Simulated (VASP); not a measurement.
# Au in VASP: further runs

Au is run at these levels: PBE; tasks: single point.

Everything below comes from runs of VASP 6.6.1. Logs are shortened: lines on timing, memory, paths and dates and some standing lists are left out, and cuts for length are marked.

**1. The cell of the first run**

The cell holds a slab with vacuum, 16 atoms: a = 5.880 Å, b = 5.880 Å, c = 24.202 Å, α = 90.00°, β = 90.00°, γ = 120.00°.

**2. Single point, PBE**

INCAR

```
SYSTEM = Au
ALGO = Normal
DIPOL = 0.5 0.5 0.499
EDIFF = 1E-6
ENCUT = 520
GGA = PE
IDIPOL = 3
ISIF = 2
ISMEAR = 0
LASPH = .TRUE.
LCHARG = .FALSE.
LDIPOL = .TRUE.
LREAL = Auto
LWAVE = .FALSE.
NBANDS = 102
NELM = 80
PREC = Accurate
SIGMA = 0.1
```

KPOINTS

```
k-points
0
G
  6 6 1
  0 0 0
```

POSCAR

```
Au
1.0
    5.8804601870      0.0000000000      0.0000000000
   -2.9402300935      5.0926279079      0.0000000000
    0.0000000000      0.0000000000     24.2020634554
Au
16
Direct
    0.3333333333      0.1666666667      0.3512097229
    0.3333333333      0.6666666667      0.3512097229
    0.8333333333      0.1666666667      0.3512097229
    0.8333333333      0.6666666667      0.3512097229
    0.6666666667      0.3333333333      0.4504032410
    0.6666666667      0.8333333333      0.4504032410
    0.1666666667      0.3333333333      0.4504032410
    0.1666666667      0.8333333333      0.4504032410
    0.0000000000      0.5000000000      0.5480611333
    0.0000000000      0.0000000000      0.5480611333
    0.5000000000      0.5000000000      0.5480611333
    0.5000000000      0.0000000000      0.5480611333
    0.3333333333      0.6666666667      0.6474439382
    0.3333333333      0.1666666667      0.6474439382
    0.8333333333      0.6666666667      0.6474439382
    0.8333333333      0.1666666667      0.6474439382
```

Potentials or basis: VASP PAW PBE potentials, release 64 (Au).

Launch:

```sh
cat potpaw_PBE.64/Au/POTCAR > POTCAR
mpirun -np 1 vasp_std > vasp.out
```

OUTCAR:

```text
SYSTEM = Au
   EDIFF = 1E-6
   ENCUT = 520
   GGA = PE
   ISIF = 2
   ISMEAR = 0
   LASPH = .TRUE.
   LREAL = Auto
   NELM = 80
   PREC = Accurate

 ion  position               nearest neighbor table
   1  0.333  0.167  0.351-   3 2.94   3 2.94   4 2.94   2 2.94   2 2.94   4 2.94   7 2.94   5 2.94
                             8 2.94
   2  0.333  0.667  0.351-   4 2.94   4 2.94   1 2.94   1 2.94   3 2.94   3 2.94   8 2.94   6 2.94
                             7 2.94
   3  0.833  0.167  0.351-   1 2.94   1 2.94   4 2.94   4 2.94   2 2.94   2 2.94   5 2.94   7 2.94
                             6 2.94
   4  0.833  0.667  0.351-   2 2.94   2 2.94   3 2.94   3 2.94   1 2.94   1 2.94   6 2.94   8 2.94
                             5 2.94
   5  0.667  0.333  0.450-   9 2.91  12 2.91  11 2.91   7 2.94   7 2.94   6 2.94   6 2.94   8 2.94
                             8 2.94   3 2.94   1 2.94   4 2.94
   6  0.667  0.833  0.450-  10 2.91  11 2.91  12 2.91   8 2.94   8 2.94   7 2.94   5 2.94   5 2.94
                             7 2.94   4 2.94   2 2.94   3 2.94
   7  0.167  0.333  0.450-  11 2.91  10 2.91   9 2.91   5 2.94   5 2.94   6 2.94   8 2.94   8 2.94
                             6 2.94   1 2.94   3 2.94   2 2.94
   8  0.167  0.833  0.450-  12 2.91   9 2.91  10 2.91   6 2.94   6 2.94   5 2.94   7 2.94   7 2.94
                             5 2.94   2 2.94   4 2.94   1 2.94
   9  0.000  0.500  0.548-   5 2.91   8 2.91   7 2.91  11 2.94  11 2.94  12 2.94  10 2.94  10 2.94
                            12 2.94  13 2.94  16 2.94  15 2.94
  10  0.000  0.000  0.548-   6 2.91   7 2.91   8 2.91  12 2.94  12 2.94   9 2.94   9 2.94  11 2.94
                            11 2.94  14 2.94  15 2.94  16 2.94
  11  0.500  0.500  0.548-   7 2.91   6 2.91   5 2.91   9 2.94   9 2.94  12 2.94  12 2.94  10 2.94
                            10 2.94  15 2.94  14 2.94  13 2.94
  12  0.500  0.000  0.548-   8 2.91   5 2.91   6 2.91  10 2.94  10 2.94  11 2.94  11 2.94   9 2.94
                             9 2.94  16 2.94  13 2.94  14 2.94
  13  0.333  0.667  0.647-  15 2.94  15 2.94  16 2.94  14 2.94  14 2.94  16 2.94   9 2.94  12 2.94
                            11 2.94
  14  0.333  0.167  0.647-  16 2.94  16 2.94  13 2.94  13 2.94  15 2.94  15 2.94  10 2.94  11 2.94
                            12 2.94
  15  0.833  0.667  0.647-  13 2.94  13 2.94  16 2.94  16 2.94  14 2.94  14 2.94  11 2.94  10 2.94
                             9 2.94
  16  0.833  0.167  0.647-  14 2.94  14 2.94  15 2.94  15 2.94  13 2.94  13 2.94  12 2.94   9 2.94
                            10 2.94

  LATTYP: Found a hexagonal cell.
 ALAT       =     5.8804601870
 C/A-ratio  =     4.1156750808

  Lattice vectors:

 A1 = (   5.8804601870,   0.0000000000,   0.0000000000)
 A2 = (  -2.9402300935,   5.0926279079,   0.0000000000)
 A3 = (   0.0000000000,   0.0000000000,  24.2020634554)

Analysis of symmetry for initial positions (statically):
=====================================================================
 Subroutine PRICEL returns following result:

  LATTYP: Found a hexagonal cell.
 ALAT       =     2.9402300935
 C/A-ratio  =     8.2313501616

  Lattice vectors:

 A1 = (   2.9402300935,   0.0000000000,   0.0000000000)
 A2 = (  -1.4701150467,   2.5463139539,   0.0000000000)
 A3 = (   0.0000000000,   0.0000000000,  24.2020634554)

   4 primitive cells build up your supercell.

 Routine SETGRP: Setting up the symmetry group for a
 hexagonal supercell.

 Subroutine GETGRP returns: Found  6 space group operations
 (whereof  6 operations were pure point group operations)
 out of a pool of 24 trial point group operations.

The static configuration has the point symmetry C_3v.

Analysis of symmetry for dynamics (positions and initial velocities):
=====================================================================
 Subroutine PRICEL returns following result:

  LATTYP: Found a hexagonal cell.
 ALAT       =     2.9402300935
 C/A-ratio  =     8.2313501616

  Lattice vectors:

 A1 = (   2.9402300935,   0.0000000000,   0.0000000000)
 A2 = (  -1.4701150467,   2.5463139539,   0.0000000000)
 A3 = (   0.0000000000,   0.0000000000,  24.2020634554)

   4 primitive cells build up your supercell.

 Routine SETGRP: Setting up the symmetry group for a
 hexagonal supercell.

 Subroutine GETGRP returns: Found  6 space group operations
 (whereof  6 operations were pure point group operations)
 out of a pool of 24 trial point group operations.

The dynamic configuration has the point symmetry C_3v.

 Subroutine INISYM returns: Found  6 space group operations
 (whereof  6 operations are pure point group operations),
 and found     4 'primitive' translations

----------------------------------------------------------------------------------------

                                     Primitive cell

  volume of cell :     181.1948

  direct lattice vectors                    reciprocal lattice vectors
     2.940230093  0.000000000  0.000000000     0.340109436  0.196362275  0.000000000
    -1.470115047  2.546313954  0.000000000     0.000000000  0.392724549  0.000000000
     0.000000000  0.000000000 24.202063455     0.000000000  0.000000000  0.041318791

  length of vectors
     2.940230093  2.940230094 24.202063455     0.392724549  0.392724549  0.041318791

  position of ions in fractional coordinates (direct lattice)
     0.666666667  0.333333333  0.351209723
     0.333333333  0.666666667  0.450403241
     0.000000000  0.000000000  0.548061133
     0.666666667  0.333333333  0.647443938

  ion indices of the primitive-cell ions
   primitive index   ion index
                 1           1
                 2           7
                 3          12
                 4          14

----------------------------------------------------------------------------------------

 KPOINTS: k-points

Automatic generation of k-mesh.
 Grid dimensions read from file:
 generate k-points for:    6    6    1

 Generating k-lattice:

  Cartesian coordinates                     Fractional coordinates (reciprocal lattice)
     0.028342453  0.016363523  0.000000000     0.166666667  0.000000000  0.000000000
     0.000000000  0.032727046  0.000000000     0.000000000  0.166666667  0.000000000
     0.000000000  0.000000000  0.041318791     0.000000000  0.000000000  1.000000000

  Length of vectors
     0.032727046  0.032727046  0.041318791

  Shift w.r.t. Gamma in fractional coordinates (k-lattice)
     0.000000000  0.000000000  0.000000000

 Subroutine IBZKPT returns following result:
 ===========================================

 Found      7 irreducible k-points:

 Following reciprocal coordinates:
            Coordinates               Weight
  0.000000  0.000000  0.000000      1.000000
  0.166667 -0.000000  0.000000      6.000000
  0.333333  0.000000  0.000000      6.000000
  0.500000 -0.000000  0.000000      3.000000
  0.166667  0.166667  0.000000      6.000000
  0.333333  0.166667  0.000000     12.000000
  0.333333  0.333333  0.000000      2.000000
   k-points           NKPTS =      7   k-points in BZ     NKDIM =      7   number of bands    NBANDS=    102
   number of dos      NEDOS =    301   number of ions     NIONS =     16
   total plane-waves  NPLWV = 414720
   dimension x,y,z NGX =    48 NGY =   48 NGZ =  180
   dimension x,y,z NGXF=    96 NGYF=   96 NGZF=  360
   ions per type =              16
   NGX,Y,Z   is equivalent  to a cutoff of  13.57, 13.57, 12.36 a.u.
   NGXF,Y,Z  is equivalent  to a cutoff of  27.14, 27.14, 24.73 a.u.
 SYSTEM =  Au
   PREC   = accura    normal or accurate (medium, high low for compatibility)
   ISTART =      0    job   : 0-new  1-cont  2-samecut
   ICHARG =      2    charge: 1-file 2-atom 10-const
   ISPIN  =      1    spin polarized calculation?
   LNONCOLLINEAR =      F non collinear calculations
   LSORBIT =      F    spin-orbit coupling
   LASPH  =      T    aspherical Exc in radial PAW
   ENCUT  =  520.0 eV  38.22 Ry    6.18 a.u.  10.93 10.93 45.00*2*pi/ulx,y,z
   NELM   =     80;   NELMIN=  2; NELMDL= -5     # of ELM steps
   EDIFF  = 0.1E-05   stopping-criterion for ELM
   LREAL  =      T    real-space projection
   EDIFFG = 0.1E-04   stopping-criterion for IOM
   NSW    =      0    number of steps for IOM
[... 5 lines left out ...]
   TEBEG  =    0.0;   TEEND  =   0.0 temperature during run
   PSTRESS=    0.0 pullay stress
   NELECT =     176.0000    total number of electrons
   NUPDOWN=      -1.0000    fix difference up-down
   EMIN   =  10.00;   EMAX   =-10.00  energy-range for DOS
   EFERMI =   0.00;   METHOD = LEGACY
   ISMEAR =     0;   SIGMA  =   0.10  broadening in eV -4-tet -1-fermi 0-gaus
   EFERMI_NEDOS =   21; number of points for ismear=-14 and -15
   IALGO  =     38    algorithm
   IMIX   =      4    mixing-type and parameters
     AMIX     =   0.40;   BMIX     =  1.00
     AMIX_MAG =   1.60;   BMIX_MAG =  1.00
  volume/ion in A,a.u.               =      45.30       305.69
  Fermi-wavevector in a.u.,A,eV,Ry     =   1.021356  1.930083 14.193165  1.043168
  Thomas-Fermi vector in A             =   2.154976
   LORBIT       =      0    0 simple, 1 ext, 2 COOP (PROOUT), +10 PAW based schemes
   GGA     = PE    functional components
   LHFCALC =     F    Hartree Fock is set to
   AEXX    =    0.0000 exact exchange contribution
   IVDW    =     0    specifies the selected vdW correction
   LEPSILON=     F    determine dielectric tensor
   LRPA    =     F    only Hartree local field effects (RPA)
 non-spin polarized calculation
 Gauss-broadening in eV      SIGMA  =   0.10
  energy-cutoff  :      520.00
  volume of cell :      724.78
 maximum number of plane-waves:     19547
 NGX is ok and might be reduce to    48

 dipolmoment           0.000000      0.000000     -0.000063 electrons x Angstroem

 number of electron     175.9999980 magnetization

 dipolmoment           0.000000      0.000000      0.000337 electrons x Angstroem

 Free energy of the ion-electron system (eV)
  ---------------------------------------------------
  ext. energy  EPLUGINS =         0.00000000
  ---------------------------------------------------
  free energy    TOTEN  =       -48.81383263 eV

  energy without entropy =      -48.78183232  energy(sigma->0) =      -48.79783248

 E-fermi :   0.3117     XC(G=0):  -5.5743

 val. band max:        0.2640847335   @ k =   0.1667  -0.0000   0.0000
 cond. band min:       0.3735513347   @ k =   0.0000   0.0000   0.0000
 fundamental gap:      0.1094666012
 Fermi energy:         0.3117342163

 k-point     1 :       0.0000    0.0000    0.0000
  band No.  band energies     occupation
      1      -8.5712      2.00000
      2      -7.4331      2.00000
      3      -6.4827      2.00000
      4      -6.3925      2.00000
      5      -6.2059      2.00000
      6      -6.2059      2.00000
[... 92 lines left out ...]
     99       3.5921      0.00000
    100       3.5921      0.00000

 k-point     2 :       0.1667   -0.0000    0.0000
  band No.  band energies     occupation
      1      -8.3699      2.00000
      2      -7.2357      2.00000
      3      -6.2865      2.00000
      4      -6.2196      2.00000
      5      -6.2180      2.00000
      6      -6.0817      2.00000
[... 504 lines left out ...]
     99       4.5298      0.00000
    100       5.2641      0.00000

 k-point     7 :       0.3333    0.3333    0.0000
  band No.  band energies     occupation
      1      -6.5529      2.00000
      2      -6.5529      2.00000
      3      -6.5529      2.00000
      4      -5.7666      2.00000
      5      -5.7666      2.00000
      6      -5.7666      2.00000
[... 92 lines left out ...]
     99       4.3970      0.00000
    100       4.9917      0.00000
 [bands above 100 left out]

------------------------ aborting loop because EDIFF is reached ----------------------------------------

 vacuum level on the upper side and lower side of the slab       (xc-potential included)        -0.005        -0.007

  FORCE on cell =-STRESS in cart. coord.  units (eV):
  Direction    XX          YY          ZZ          XY          YZ          ZX
  --------------------------------------------------------------------------------------
  -------------------------------------------------------------------------------------
  Total       -8.2828437     -8.2828437     -0.2155793      0.0000000      0.0000000      0.0000000
  in kB      -18.3098334    -18.3098334     -0.4765540      0.0000000      0.0000000      0.0000000
  external PRESSURE =     -12.3654069 kB  Pullay stress =       0.0000000 kB

 VOLUME and BASIS-vectors are now :
 -----------------------------------------------------------------------------
  energy-cutoff  :      520.00
  volume of cell :      724.78
      direct lattice vectors                 reciprocal lattice vectors
     5.880460187  0.000000000  0.000000000     0.170054718  0.098181137  0.000000000
    -2.940230093  5.092627908  0.000000000     0.000000000  0.196362275  0.000000000
     0.000000000  0.000000000 24.202063455     0.000000000  0.000000000  0.041318791

 POSITION                                       TOTAL-FORCE (eV/Angst)
 -----------------------------------------------------------------------------------
      1.47012      0.84877      8.50000         0.000000      0.000000     -0.005015
     -0.00000      3.39509      8.50000        -0.000000     -0.000000     -0.005015
      4.41035      0.84877      8.50000         0.000000     -0.000000     -0.005015
      2.94023      3.39509      8.50000        -0.000000     -0.000000     -0.005015
      2.94023      1.69754     10.90069         0.000000     -0.000000      0.010875
      1.47012      4.24386     10.90069         0.000000     -0.000000      0.010875
[... 8 lines left out ...]
      2.94023      3.39509     15.66948        -0.000000      0.000000     -0.010209
      4.41035      0.84877     15.66948         0.000000      0.000000     -0.010209
 -----------------------------------------------------------------------------------
    total drift:                                0.000001     -0.000000      0.023115

  FREE ENERGIE OF THE ION-ELECTRON SYSTEM (eV)
  ---------------------------------------------------
  free  energy   TOTEN  =       -48.8138326322 eV

  energy  without entropy=      -48.7818323197  energy(sigma->0) =      -48.79783248

 vacuum level on the upper side and lower side of the slab         5.423         5.421
```

It took 11 min on 1 thread of Intel Xeon 6975P-C (Granite Rapids), shared host; peak memory 0.92 GiB.

What came out:

| Property | Result |
| --- | --- |
| Free energy | -48.8138 eV |
| Largest force | 0.011 eV/Å |
| Band gap on the k mesh | zero (bands 88 and 89 overlap by 1.17 eV) |

Forces in eV/Å, atoms in the order of the input:
```
Au   0.000  0.000 -0.005
Au   0.000  0.000 -0.005
Au   0.000  0.000 -0.005
Au   0.000  0.000 -0.005
Au   0.000  0.000  0.011
Au   0.000  0.000  0.011
Au   0.000  0.000  0.011
Au   0.000  0.000  0.011
Au   0.000  0.000  0.004
Au   0.000  0.000  0.004
Au   0.000  0.000  0.004
Au   0.000  0.000  0.004
Au   0.000  0.000 -0.010
Au   0.000  0.000 -0.010
Au   0.000  0.000 -0.010
Au   0.000  0.000 -0.010
```

Caveat: spin-orbit coupling is left out, which moves the levels of the heavy elements.

**3. Single point, PBE**

INCAR

```
ALGO = Normal ; DIPOL = 0.5 0.5 0.500
EDIFF = 1E-6 ; ENCUT = 400
GGA = PE ; GGA_COMPAT = False
IDIPOL = 3 ; ISIF = 2
ISMEAR = 0 ; LASPH = True
LCHARG = False ; LDIPOL = True
LREAL = False ; LWAVE = False
NBANDS = 24 ; NELM = 120
NELMDL = -8 ; PREC = Accurate
SIGMA = 0.1
```

KPOINTS

```
k-points
0
Gamma
  12 12 1
```

POSCAR

```
Au
1.0
    2.9402300932      0.0000000000      0.0000000000
   -1.4701150466      2.5463139537      0.0000000000
    0.0000000000      0.0000000000     19.8013756365
Au
3
Direct
    0.6666666667      0.3333333333      0.3787615637
    0.3333333333      0.6666666667      0.5000000000
    0.0000000000      0.0000000000      0.6212384363
```

Potentials or basis: VASP PAW PBE potentials, release 64 (Au).

Launch:

```sh
cat potpaw_PBE.64/Au/POTCAR > POTCAR
mpirun -np 1 vasp_std > vasp.out
```

OUTCAR:

```text
EDIFF = 1E-6
   ENCUT = 400
   GGA = PE
   ISIF = 2
   ISMEAR = 0
   LASPH = True
   LREAL = False
   NELM = 120
   NELMDL = -8
   PREC = Accurate

 ion  position               nearest neighbor table
   1  0.667  0.333  0.379-   2 2.94   2 2.94   2 2.94
   2  0.333  0.667  0.500-   3 2.94   1 2.94   1 2.94   3 2.94   3 2.94   1 2.94
   3  0.000  0.000  0.621-   2 2.94   2 2.94   2 2.94

  LATTYP: Found a hexagonal cell.
 ALAT       =     2.9402300932
 C/A-ratio  =     6.7346347085

[... 708 lines left out ...]
  Direction    XX          YY          ZZ          XY          YZ          ZX
  --------------------------------------------------------------------------------------
  -------------------------------------------------------------------------------------
  Total       -2.8042640     -2.8042640      0.4973372      0.0000000      0.0000000     -0.0000000
  in kB      -30.3068532    -30.3068532      5.3749310      0.0000000      0.0000000     -0.0000000
  external PRESSURE =     -18.4129251 kB  Pullay stress =       0.0000000 kB

 VOLUME and BASIS-vectors are now :
 -----------------------------------------------------------------------------
  energy-cutoff  :      400.00
  volume of cell :      148.25
      direct lattice vectors                 reciprocal lattice vectors
     2.940230093  0.000000000  0.000000000     0.340109436  0.196362275  0.000000000
    -1.470115047  2.546313954  0.000000000     0.000000000  0.392724549  0.000000000
     0.000000000  0.000000000 19.801375637     0.000000000  0.000000000  0.050501542

 POSITION                                       TOTAL-FORCE (eV/Angst)
 -----------------------------------------------------------------------------------
      1.47012      0.84877      7.50000        -0.000000      0.000000     -0.110881
     -0.00000      1.69754      9.90069         0.000000      0.000000      0.000000
      0.00000      0.00000     12.30138         0.000000      0.000000      0.110881
 -----------------------------------------------------------------------------------
    total drift:                                0.000000      0.000000     -0.000015

  FREE ENERGIE OF THE ION-ELECTRON SYSTEM (eV)
  ---------------------------------------------------
  free  energy   TOTEN  =        -8.9776419631 eV

  energy  without entropy=       -8.9690971833  energy(sigma->0) =       -8.97336957

 vacuum level on the upper side and lower side of the slab         5.002         5.002
```

Wall time 53 s (1 thread of Intel Xeon 8481C, shared host); peak memory 0.23 GiB.

What came out:

```yaml
Free_energy: -8.9776 eV
Largest_force: 0.111 eV/Å
Band_gap_on_the_k_mesh: zero (an odd number of electrons rules out a gap without spin polarisation)
```

Forces in eV/Å, atoms in the order of the input:
```
Au   0.000  0.000 -0.111
Au   0.000  0.000  0.000
Au   0.000  0.000  0.111
```

Levels at points of the mesh, in eV from the Fermi level:
```
           k point  band 15  band 16  band 17  band 18  band 19  band 20
(0.00, 0.00, 0.00)    -2.37    -1.93    -1.93    -1.44     0.58     4.71
(0.50, 0.00, 0.00)    -1.46     0.39     1.24     1.52     3.42     4.14
```

Caveat: spin-orbit coupling is left out, which moves the levels of the heavy elements.

The gap in the log of VASP goes by the Fermi energy; the results here count the filled bands.